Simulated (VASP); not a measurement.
## TaN: single point with PBE+D3(BJ)

System: TaN, a slab with vacuum.

```xyz
24
Lattice="5.7616 0.0000 0.0000 0.0000 5.8570 0.0000 0.0000 0.0000 26.6653" Properties=species:S:1:pos:R:3 pbc="T T T"
N     0.0000    4.3928    8.0000
N     0.0000    1.4643    8.0000
N     2.8808    4.3928    8.0000
N     2.8808    1.4643    8.0000
N     0.0000    2.9285   10.5362
N     0.0000    0.0000   10.5362
N     2.8808    2.9285   10.5362
N     2.8808    0.0000   10.5362
N    -0.0003    1.4851   13.1688
N    -0.0003    4.4165   13.1995
N     2.8806    1.4478   12.9605
N     2.8806    4.3625   13.0834
Ta    1.4404    0.0000    8.8454
Ta    1.4404    2.9285    8.8454
Ta    4.3212    0.0000    8.8454
Ta    4.3212    2.9285    8.8454
Ta    1.4348    4.3957   11.4299
Ta    1.4351    1.4601   11.3945
Ta    4.3267    4.3957   11.4299
Ta    4.3263    1.4602   11.3946
Ta    1.4865    2.8945   13.9546
Ta    1.5234    0.0277   14.0262
Ta    4.2744    2.8944   13.9549
Ta    4.2376    0.0277   14.0259
```

```json
{
 "Program": "VASP 6.6.1",
 "Task": "single point",
 "Functional": "PBE",
 "Dispersion": "D3(BJ)",
 "Potentials or basis": "VASP PAW PBE potentials, release 64 (N, Ta_pv)",
 "Cutoff": "520 eV",
 "k mesh": "3 × 3 × 1",
 "Occupations": "gaussian, width 0.1 eV",
 "Spin": "no spin polarisation",
 "Dipole correction": "yes",
 "Further INCAR settings": "LREAL = Auto; ALGO = Normal; EDIFF = 1e-06; NBANDS = 114"
}
```

| Property | Result |
| --- | --- |
| Largest force | 3.327 eV/Å |
| Band gap on the k mesh | zero (bands 96 and 97 overlap by 0.01 eV) |
| Dispersion energy per atom | -0.319 eV |

Forces in eV/Å, atoms in the order of the input:
```
N    0.000 -0.005  2.937
N    0.000  0.005  2.899
N    0.000  0.000  2.939
N    0.000 -0.005  2.911
N   -0.001  0.082  0.449
N   -0.001 -0.055  0.480
N   -0.001  0.067  0.190
N   -0.001 -0.116  0.201
N    0.001 -0.251 -0.354
N    0.000 -0.243 -0.033
N   -0.001  0.056  1.737
N    0.000  0.417  0.070
Ta   0.042 -0.039 -3.326
Ta   0.031  0.037 -3.285
Ta  -0.042 -0.039 -3.326
Ta  -0.032  0.037 -3.284
Ta   0.171 -0.020  0.065
Ta  -0.141  0.026  0.170
Ta  -0.172 -0.020  0.064
Ta   0.141  0.025  0.169
Ta  -0.757  0.273 -0.085
Ta  -1.265 -0.252 -0.754
Ta   0.759  0.273 -0.084
Ta   1.267 -0.252 -0.751
```

Levels at points of the mesh, in eV from the Fermi level:
```tsv
k point	band 92	band 93	band 94	band 95	band 96	band 97	band 98	band 99	band 100	band 101
(0.00, 0.00, 0.00)	-0.82	-0.68	-0.66	-0.04	0.04	0.27	0.96	1.13	1.44	1.49
```

Wall time 32 min on 1 thread of Intel(R) Xeon(R) Platinum 8488C (Sapphire Rapids), on a shared host, peak memory 1 GiB.

Caveat: the k points lie up to 0.36 Å⁻¹ apart; spin-orbit coupling is left out, which moves the levels of the heavy elements.
